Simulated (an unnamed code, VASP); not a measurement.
**InSe2 in VASP and in the unnamed code**

```xyz
6
Lattice="3.5809 0.0000 0.0000 0.0000 3.5809 0.0000 0.0000 0.0000 9.9993" Properties=species:S:1:pos:R:3 pbc="T T T"
In    0.0000    1.7905    7.0354
In    1.7905    0.0000    2.9639
Se    0.0000    1.7905    3.6575
Se    1.7905    0.0000    6.3418
Se    0.0000    0.0000    0.0000
Se    1.7905    1.7905    0.0000
```

Alike in both runs: task single point; functional PBE; k mesh 12 × 12 × 6; occupations gaussian, width 0.15 eV; no spin polarisation.

|  | VASP | unnamed code |
| --- | --- | --- |
| version | VASP 6.6.1 | unnamed code |
| potentials or method | VASP PAW PBE potentials, release 64 (In_d, Se) | scalar-relativistic, plane waves, PAW |
| plane-wave cutoff (eV) | 500 | 420 |
| valence electrons in the cell | 50 | 90 |

VASP gave:

| Property | Result |
| --- | --- |
| gap on the k mesh at the Fermi level (eV) | none |
| pressure (GPa) | 17.0 |
| traceless stress, the component that is largest in VASP (GPa) | -15.18 |
| rms of the force components (eV/Å) | 0.361 |

Task: What did the unnamed code give for the same quantities?

Result: gap on the k mesh at the Fermi level (eV): none; pressure (GPa): 16.8; traceless stress, the component that is largest in VASP (GPa): -15.08; rms of the force components (eV/Å): 0.359.

Atom by atom the forces differ by 0.002 eV/Å (rms over components). A gap of «none» marks a metal or a gap that the smearing closes. VASP's potentials hold 50 valence electrons a cell and the unnamed code's 90, so a difference there can come from the potentials and not from the codes.

How long it took:

- unnamed code: 8.3 s of wall time on 4 threads of an Intel Xeon 6975P-C (Granite Rapids), started by `dft run input.yaml --threads 4 --pin off --max-ram 8192MiB --backend cpu --events-out ev --progress --plain --runs-dir out`.

Each time is that of a single run on a shared host, so it is rough. A run may also have computed things that aren't shown. The unnamed code was a development build.
